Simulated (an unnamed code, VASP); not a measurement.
**One calculation of ZrO2, two programs**

File POSCAR:

```
ZrO2
1.0
    0.0000000000      2.5445789502     -2.5445789502
    5.0891579005      0.0000000000      0.0000000000
   -2.5445789502     -5.0891579005     -2.5445789502
Zr O
3 6
Direct
    0.3333333333      0.3333333333      0.6666666667
    0.6666666667      0.6666666667      0.3333333333
    1.0000000000      1.0000000000      0.0000000000
    0.1666666667      0.4166666667      0.3333333333
    0.5000000000      0.7500000000      0.0000000000
    0.8333333333      0.0833333333      0.6666666667
    0.8333333333      0.5833333333      0.6666666667
    0.1666666667      0.9166666667      0.3333333333
    0.5000000000      0.2500000000      0.0000000000
```

The input INCAR.step1:

```
SYSTEM = ZrO2
PREC     = Accurate       ! precision mode
ENCUT    = 660            ! plane-wave cutoff, eV
ISMEAR   = 0              ! smearing method
SIGMA    = 0.02           ! smearing width, eV
LREAL    = .FALSE.        ! projectors in reciprocal space
LASPH    = .TRUE.         ! aspherical terms in the spheres
NELM     = 120            ! most SCF steps
NBANDS   = 46             ! bands
GGA      = PE             ! functional
ALGO     = Normal         ! electronic algorithm
EDIFF    = 1E-5           ! SCF threshold, eV
LWAVE    = .TRUE.         ! write WAVECAR
LCHARG   = .FALSE.        ! write CHGCAR
GGA_COMPAT= .FALSE.
```

INCAR.step2

```
SYSTEM = ZrO2
PREC     = Accurate       ! precision mode
ENCUT    = 660            ! plane-wave cutoff, eV
EDIFF    = 1E-6           ! SCF threshold, eV
ISMEAR   = 0              ! smearing method
SIGMA    = 0.02           ! smearing width, eV
LREAL    = .FALSE.        ! projectors in reciprocal space
LASPH    = .TRUE.         ! aspherical terms in the spheres
NELM     = 120            ! most SCF steps
ALGO     = Normal         ! electronic algorithm
ISIF     = 2              ! what is computed and relaxed
LWAVE    = .FALSE.        ! write WAVECAR
LCHARG   = .FALSE.        ! write CHGCAR
METAGGA  = R2SCAN         ! meta-GGA
LMIXTAU  = .TRUE.       
NBANDS   = 46             ! bands
ISTART   = 1            
GGA_COMPAT= .FALSE.
```

KPOINTS

```
Automatic mesh
0
G
  8 8 8
  0 0 0
```

Input for the unnamed code:

```yaml
crystal:
  lattice:
    - [0.0, 2.5445789502, -2.5445789502]
    - [5.0891579005, 0.0, 0.0]
    - [-2.5445789502, -5.0891579005, -2.5445789502]
  atoms:
    - { symbol: Zr, position: [0.3333333333, 0.3333333333, 0.6666666667] }
    - { symbol: Zr, position: [0.6666666667, 0.6666666667, 0.3333333333] }
    - { symbol: Zr, position: [1.0, 1.0, 0.0] }
    - { symbol: O, position: [0.1666666667, 0.4166666667, 0.3333333333] }
    - { symbol: O, position: [0.5, 0.75, 0.0] }
    - { symbol: O, position: [0.8333333333, 0.0833333333, 0.6666666667] }
    - { symbol: O, position: [0.8333333333, 0.5833333333, 0.6666666667] }
    - { symbol: O, position: [0.1666666667, 0.9166666667, 0.3333333333] }
    - { symbol: O, position: [0.5, 0.25, 0.0] }
basis:
  ecutwfc: 500
kpoints:
  mp_grid: { grid: [8, 8, 8] }
  band_path: { path: [VBM, CBM], npoints: 2 }
hamiltonian:
  xc: r2scan
scf:
  occupations: { method: gaussian, width: 0.02 }
output:
  forces: true
  stress: true
  eigenvalues: true
checkpoint:
  read: start.run
  write: ck
  compress: false
  write_wavefunctions: false
  write_every: 100000
```

Alike in both runs: task single point; functional r2SCAN; k mesh 8 × 8 × 8; occupations gaussian, width 0.02 eV; no spin polarisation.

```csv
,VASP,unnamed code
version,VASP 6.6.1,unnamed code
potentials or method,"VASP PAW PBE potentials, release 64 (Zr_sv, O)","scalar-relativistic, plane waves, PAW"
plane-wave cutoff (eV),660,500
valence electrons in the cell,72,72
```

The unnamed code gave:

* gap on the k mesh at the Fermi level (eV): 3.89
* least direct gap on the mesh (eV): 4.23
* pressure (GPa): 0.0

Estimate VASP's values.

gap on the k mesh at the Fermi level (eV): 3.87; least direct gap on the mesh (eV): 4.22; pressure (GPa): 0.1.

VASP's potentials were made for PBE, not for r2SCAN.

Time and hardware:

- unnamed code: 52 s of wall time on 2 threads of an Arm Neoverse V1, started by `dft run input.yaml --threads 2 --pin off --max-ram 5120MiB --backend cpu --events-out ev --progress --plain --runs-dir out`.

Each run was timed once on a host shared with other jobs, which can slow it. A run may also have computed things that aren't shown. The unnamed code was a development build.
